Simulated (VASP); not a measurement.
# MgSi (P1) in VASP: further runs

Runs on MgSi. Level: PBEsol. Tasks: single point.

Program: VASP 6.6.1. These are calculated values, not measurements. Logs are shortened: lines on timing, memory, paths and dates and some standing lists are left out, and cuts for length are marked.

### 1 The cell of the first run

The typed cell holds 2 atoms: a = 2.912 Å, b = 2.912 Å, c = 4.067 Å, α = 90.04°, β = 90.46°, γ = 90.88°.

### 2 Single point, PBEsol

File INCAR:

```
SYSTEM = MgSi
PREC     = Accurate       ! precision mode
ENCUT    = 520            ! plane-wave cutoff, eV
EDIFF    = 1E-7           ! SCF threshold, eV
ISMEAR   = 1              ! smearing method
SIGMA    = 0.1            ! smearing width, eV
LREAL    = .FALSE.        ! projectors in reciprocal space
LASPH    = .TRUE.         ! aspherical terms in the spheres
NELM     = 100            ! most SCF steps
ALGO     = Normal         ! electronic algorithm
ISIF     = 2              ! what is computed and relaxed
LWAVE    = .FALSE.        ! write WAVECAR
LCHARG   = .FALSE.        ! write CHGCAR
GGA      = PS             ! functional
NBANDS   = 10             ! bands
```

File KPOINTS:

```
Automatic mesh
0
G
  7 7 5
  0 0 0
```

File POSCAR:

```
MgSi
1.0
    2.9120700000     -0.0222400000     -0.0116100000
   -0.0222400000      2.9116100000     -0.0009500000
   -0.0163700000     -0.0013400000      4.0668600000
Mg Si
1 1
Direct
    0.0639900000      0.9788700000      0.9916700000
    0.5234544671      0.4966395051      0.4794664243
```

Potentials or basis: VASP PAW PBE potentials, release 64 (Mg, Si).

Started as:

```
$ cat potpaw_PBE.64/Mg/POTCAR potpaw_PBE.64/Si/POTCAR > POTCAR
$ mpirun -np 1 vasp_std > vasp.out
```

OUTCAR:

```text
SYSTEM = MgSi
   PREC = Accurate
   ENCUT = 520
   EDIFF = 1E-7
   ISMEAR = 1
   LREAL = .FALSE.
   LASPH = .TRUE.
   NELM = 100
   ISIF = 2
   GGA = PS

 ion  position               nearest neighbor table
   1  0.064  0.979  0.992-   2 2.78   2 2.81   2 2.86   2 2.89   2 2.90   2 2.94   2 2.97   2 3.02

   2  0.523  0.497  0.479-   1 2.78   1 2.81   1 2.86   1 2.89   1 2.90   1 2.94   1 2.97   1 3.02

  LATTYP: Found a triclinic cell.
 ALAT       =     5.7950386211
 B/A-ratio  =     0.7017887943
 C/A-ratio  =     0.5024461929
 COS(alpha) =     0.0006250030
 COS(beta)  =     0.5105600725
 COS(gamma) =     0.6980779680

  Lattice vectors:

 A1 = (   2.9179400000,  -2.9351900000,   4.0562000000)
 A2 = (  -0.0163700000,  -0.0013400000,   4.0668600000)
 A3 = (   0.0222400000,  -2.9116100000,   0.0009500000)

Analysis of symmetry for initial positions (statically):
=====================================================================
 Subroutine PRICEL returns:
 Original cell was already a primitive cell.

 Routine SETGRP: Setting up the symmetry group for a
 triclinic supercell.

 Subroutine GETGRP returns: Found  1 space group operations
 (whereof  1 operations were pure point group operations)
 out of a pool of  2 trial point group operations.

The static configuration has the point symmetry C_1 .

Analysis of symmetry for dynamics (positions and initial velocities):
=====================================================================
 Subroutine PRICEL returns:
 Original cell was already a primitive cell.

 Routine SETGRP: Setting up the symmetry group for a
 triclinic supercell.

 Subroutine GETGRP returns: Found  1 space group operations
 (whereof  1 operations were pure point group operations)
 out of a pool of  2 trial point group operations.

The dynamic configuration has the point symmetry C_1 .

 Subroutine INISYM returns: Found  1 space group operations
 (whereof  1 operations are pure point group operations),
 and found     1 'primitive' translations

----------------------------------------------------------------------------------------

                                     Primitive cell

  volume of cell :      34.4796

  direct lattice vectors                    reciprocal lattice vectors
     2.912070000 -0.022240000 -0.011610000     0.343423891  0.002623655  0.001383221
    -0.022240000  2.911610000 -0.000950000     0.002623656  0.343472672  0.000123732
    -0.016370000 -0.001340000  4.066860000     0.000981013  0.000087724  0.245893927

  length of vectors
     2.912178067  2.911695093  4.066893167     0.343436698  0.343482715  0.245895900

  position of ions in fractional coordinates (direct lattice)
     0.063990000  0.978870000  0.991670000
     0.523454467  0.496639505  0.479466424

  ion indices of the primitive-cell ions
   primitive index   ion index
                 1           1
                 2           2

----------------------------------------------------------------------------------------

 KPOINTS: Automatic mesh

Automatic generation of k-mesh.
 Grid dimensions read from file:
 generate k-points for:    7    7    5

 Generating k-lattice:

  Cartesian coordinates                     Fractional coordinates (reciprocal lattice)
     0.049060556  0.000374808  0.000197603     0.142857143 -0.000000000 -0.000000000
     0.000374808  0.049067525  0.000017676    -0.000000000  0.142857143  0.000000000
     0.000196203  0.000017545  0.049178785     0.000000000  0.000000000  0.200000000

  Length of vectors
     0.049062385  0.049068959  0.049179180

  Shift w.r.t. Gamma in fractional coordinates (k-lattice)
     0.000000000  0.000000000  0.000000000

 Subroutine IBZKPT returns following result:
 ===========================================

 Found    123 irreducible k-points:

 Following reciprocal coordinates:
            Coordinates               Weight
  0.000000  0.000000  0.000000      1.000000
  0.142857  0.000000  0.000000      2.000000
  0.285714 -0.000000 -0.000000      2.000000
  0.428571 -0.000000  0.000000      2.000000
 -0.000000  0.142857 -0.000000      2.000000
  0.142857  0.142857  0.000000      2.000000
[... 16 lines left out ...]
 -0.428571  0.428571 -0.000000      2.000000
 -0.285714  0.428571 -0.000000      2.000000
 [... further k-points ...]
   k-points           NKPTS =    123   k-points in BZ     NKDIM =    123   number of bands    NBANDS=     10
   number of dos      NEDOS =    301   number of ions     NIONS =      2
   total plane-waves  NPLWV =  17280
   dimension x,y,z NGX =    24 NGY =   24 NGZ =   30
   dimension x,y,z NGXF=    48 NGYF=   48 NGZF=   60
   ions per type =               1   1
   NGX,Y,Z   is equivalent  to a cutoff of  13.70, 13.70, 12.26 a.u.
   NGXF,Y,Z  is equivalent  to a cutoff of  27.40, 27.41, 24.53 a.u.
 SYSTEM =  MgSi
   PREC   = accura    normal or accurate (medium, high low for compatibility)
   ISTART =      0    job   : 0-new  1-cont  2-samecut
   ICHARG =      2    charge: 1-file 2-atom 10-const
   ISPIN  =      1    spin polarized calculation?
   LNONCOLLINEAR =      F non collinear calculations
   LSORBIT =      F    spin-orbit coupling
   LASPH  =      T    aspherical Exc in radial PAW
   ENCUT  =  520.0 eV  38.22 Ry    6.18 a.u.   5.41  5.41  7.56*2*pi/ulx,y,z
   NELM   =    100;   NELMIN=  2; NELMDL= -5     # of ELM steps
   EDIFF  = 0.1E-06   stopping-criterion for ELM
   LREAL  =      F    real-space projection
   EDIFFG = 0.1E-05   stopping-criterion for IOM
   NSW    =      0    number of steps for IOM
   IBRION =     -1    ionic relax: 0-MD 1-quasi-New 2-CG
   NFREE  =      0    steps in history (QN), initial steepest desc. (CG)
   ISIF   =      2    stress and relaxation
   ISYM   =      2    0-nonsym 1-usesym 2-fastsym
   POTIM  = 0.5000    time-step for ionic-motion
   TEBEG  =    0.0;   TEEND  =   0.0 temperature during run
   PSTRESS=    0.0 pullay stress
   NELECT =       6.0000    total number of electrons
   NUPDOWN=      -1.0000    fix difference up-down
   EMIN   =  10.00;   EMAX   =-10.00  energy-range for DOS
   EFERMI =   0.00;   METHOD = LEGACY
   ISMEAR =     1;   SIGMA  =   0.10  broadening in eV -4-tet -1-fermi 0-gaus
   EFERMI_NEDOS =   21; number of points for ismear=-14 and -15
   IALGO  =     38    algorithm
   IMIX   =      4    mixing-type and parameters
     AMIX     =   0.40;   BMIX     =  1.00
     AMIX_MAG =   1.60;   BMIX_MAG =  1.00
  volume/ion in A,a.u.               =      17.24       116.34
  Fermi-wavevector in a.u.,A,eV,Ry     =   0.913983  1.727177 11.365821  0.835364
  Thomas-Fermi vector in A             =   2.038557
   LORBIT       =      0    0 simple, 1 ext, 2 COOP (PROOUT), +10 PAW based schemes
   GGA     = PS    functional components
   LHFCALC =     F    Hartree Fock is set to
   AEXX    =    0.0000 exact exchange contribution
   IVDW    =     0    specifies the selected vdW correction
   LEPSILON=     F    determine dielectric tensor
   LRPA    =     F    only Hartree local field effects (RPA)
 non-spin polarized calculation
 Methfessel and Paxton  Order N= 1 SIGMA  =   0.10
  energy-cutoff  :      520.00
  volume of cell :       34.48
 maximum number of plane-waves:       943
 NGX is ok and might be reduce to    24
   NGX = 11   NGY = 11   NGZ = 15

 number of electron       6.0000000 magnetization

 Free energy of the ion-electron system (eV)
  ---------------------------------------------------
  ext. energy  EPLUGINS =         0.00000000
  ---------------------------------------------------
  free energy    TOTEN  =        -7.38090690 eV

  energy without entropy =       -7.37987076  energy(sigma->0) =       -7.38056152

 E-fermi :   6.0612     XC(G=0):  -9.9941

 val. band max:        6.0417230857   @ k =  -0.2857  -0.2857   0.4000
 cond. band min:       6.0617165944   @ k =   0.4286   0.1429  -0.0000
 fundamental gap:      0.0199935087
 Fermi energy:         6.0611583026

 k-point     1 :       0.0000    0.0000    0.0000
  band No.  band energies     occupation
      1      -5.1816      2.00000
      2       3.3712      2.00000
      3       5.2943      2.00000
      4      10.3169      0.00000
      5      10.4234      0.00000
      6      11.4876      0.00000
      7      14.3469      0.00000
      8      18.5420      0.00000
      9      18.6582      0.00000
     10      19.1637      0.00000

 k-point     2 :       0.1429    0.0000    0.0000
  band No.  band energies     occupation
      1      -4.8397      2.00000
      2       3.6709      2.00000
      3       5.6354      2.00000
      4       7.1344     -0.00000
      5      10.6389      0.00000
      6      13.0072      0.00000
      7      15.4560      0.00000
      8      16.2104      0.00000
      9      17.6024      0.00000
     10      18.9238      0.00000

 k-point     3 :       0.2857   -0.0000   -0.0000
  band No.  band energies     occupation
      1      -3.8337      2.00000
      2       3.6143      2.00000
      3       4.5408      2.00000
      4       6.6802     -0.00000
      5      11.3874      0.00000
      6      12.0659      0.00000
      7      13.5366      0.00000
      8      14.3646      0.00000
      9      18.9750      0.00000
     10      19.8553      0.00000

 k-point     4 :       0.4286   -0.0000    0.0000
  band No.  band energies     occupation
      1      -2.3235      2.00000
      2       0.8297      2.00000
      3       5.7384      2.00005
      4       8.2312      0.00000
      5       9.5797      0.00000
      6      11.0455      0.00000
      7      12.3299      0.00000
      8      15.7096      0.00000
      9      16.9489      0.00000
     10      18.6715      0.00000
[... 222 lines left out ...]
 k-point    22 :       0.4286    0.4286   -0.0000
  band No.  band energies     occupation
      1       0.5802      2.00000
      2       3.0463      2.00000
      3       3.6105      2.00000
      4       7.4633     -0.00000
      5       8.2268      0.00000
      6      11.1245      0.00000
      7      11.8038      0.00000
      8      11.9825      0.00000
      9      12.5981      0.00000
     10      14.1908      0.00000

 k-point    23 :      -0.4286    0.4286   -0.0000
  band No.  band energies     occupation
      1       0.4757      2.00000
      2       3.2350      2.00000
      3       3.6554      2.00000
      4       7.3129     -0.00000
      5       8.1720      0.00000
      6      10.9980      0.00000
      7      11.9394      0.00000
      8      12.0204      0.00000
      9      12.8032      0.00000
     10      14.1757      0.00000

 k-point    24 :      -0.2857    0.4286   -0.0000
  band No.  band energies     occupation
      1      -1.0357      2.00000
      2       2.1269      2.00000
      3       6.2899     -0.00567
      4       6.9220     -0.00000
      5       9.4172      0.00000
      6       9.9114      0.00000
      7      10.7770      0.00000
      8      12.1995      0.00000
      9      14.5687      0.00000
     10      16.5465      0.00000

 [... further k-points ...]
[... 5 lines left out ...]
  --------------------------------------------------------------------------------------
  -------------------------------------------------------------------------------------
  Total       -0.6193477     -0.6049001      0.3883893      0.0036577     -0.0205086      0.1410830
  in kB      -28.7795009    -28.1081563     18.0474562      0.1699622     -0.9529818      6.5557639
  external PRESSURE =     -12.9467337 kB  Pullay stress =       0.0000000 kB

 VOLUME and BASIS-vectors are now :
 -----------------------------------------------------------------------------
  energy-cutoff  :      520.00
  volume of cell :       34.48
      direct lattice vectors                 reciprocal lattice vectors
     2.912070000 -0.022240000 -0.011610000     0.343423891  0.002623655  0.001383221
    -0.022240000  2.911610000 -0.000950000     0.002623656  0.343472672  0.000123732
    -0.016370000 -0.001340000  4.066860000     0.000981013  0.000087724  0.245893927

 POSITION                                       TOTAL-FORCE (eV/Angst)
 -----------------------------------------------------------------------------------
      0.14834      2.84734      4.03131        -0.211509      0.082181     -0.235943
      1.50544      1.43374      1.94337         0.211509     -0.082181      0.235943
 -----------------------------------------------------------------------------------
    total drift:                                0.000037     -0.000033      0.000018

  FREE ENERGIE OF THE ION-ELECTRON SYSTEM (eV)
  ---------------------------------------------------
  free  energy   TOTEN  =        -7.3809068964 eV

  energy  without entropy=       -7.3798707598  energy(sigma->0) =       -7.38056152
```

Wall time 14 s (1 thread of Intel Xeon 6975P-C, shared host); peak memory 0.18 GiB.

What came out:

| Property | Result |
| --- | --- |
| Free energy | -7.3809 eV |
| Pressure | -1.3 GPa |
| Largest force | 0.327 eV/Å |
| Band gap on the k mesh | zero (band 3 reaches 10.76 eV, above the bottom of band 4 at 4.81 eV) |

Forces on the atoms (eV/Å):
```
Mg  -0.212  0.082 -0.236
Si   0.212 -0.082  0.236
```

Levels at points of the mesh, in eV from the Fermi level:
| k point | band 1 | band 2 | band 3 | band 4 | band 5 | band 6 | band 7 | band 8 |
| --- | --- | --- | --- | --- | --- | --- | --- | --- |
| (0.00, 0.00, 0.00) | -11.24 | -2.69 | -0.77 | 4.26 | 4.36 | 5.43 | 8.29 | 12.48 |

Caveat: the PAW data sets were made with another functional, which shifts forces and pressure a little.

### 3 Single point, PBEsol

File INCAR:

```
PREC = Accurate ; ENCUT = 520
EDIFF = 1E-6 ; ISMEAR = 1
SIGMA = 0.1 ; LREAL = F
LASPH = T ; NELM = 80
ALGO = Normal ; ISIF = 2
LWAVE = F ; LCHARG = F
GGA = PS ; NBANDS = 10
```

File KPOINTS:

```
regular mesh
0
Gamma
  7 7 5
```

Changes to POSCAR since step 2:

```diff
@@ -9,2 +9,2 @@
     0.0639900000      0.9788700000      0.9916700000
-    0.5234544671      0.4966395051      0.4794664243
+    0.5234378685      0.4966380203      0.4765156972
```

Potentials or basis: VASP PAW PBE potentials, release 64 (Mg, Si).

Started as:

```
$ cat potpaw_PBE.64/Mg/POTCAR potpaw_PBE.64/Si/POTCAR > POTCAR
$ mpirun -np 1 vasp_std > vasp.out
```

It took 16 s on 1 thread of Intel Xeon 6975P-C, shared host; peak memory 0.18 GiB.

Results (log left out):

```
Free energy            : -7.3777 eV
Pressure               : -1.2 GPa
Largest force          : 0.370 eV/Å
Band gap on the k mesh : zero (band 3 reaches 10.76 eV, above the bottom of band 4 at 4.81 eV)
```

Forces in eV/Å, atoms in the order of the input:
```
Mg  -0.215  0.083 -0.290
Si   0.215 -0.083  0.290
```

Stress tensor (GPa, compression positive):
```
-2.82  0.00  0.74
 0.00 -2.75 -0.13
 0.74 -0.13  1.84
```

Levels at points of the mesh, in eV from the Fermi level:
| k point | band 1 | band 2 | band 3 | band 4 | band 5 | band 6 | band 7 |
| --- | --- | --- | --- | --- | --- | --- | --- |
| (0.00, 0.00, 0.00) | -11.24 | -2.69 | -0.77 | 4.25 | 4.36 | 5.42 | 8.29 |

Caveat: the PAW data sets were made with another functional, which shifts forces and pressure a little.
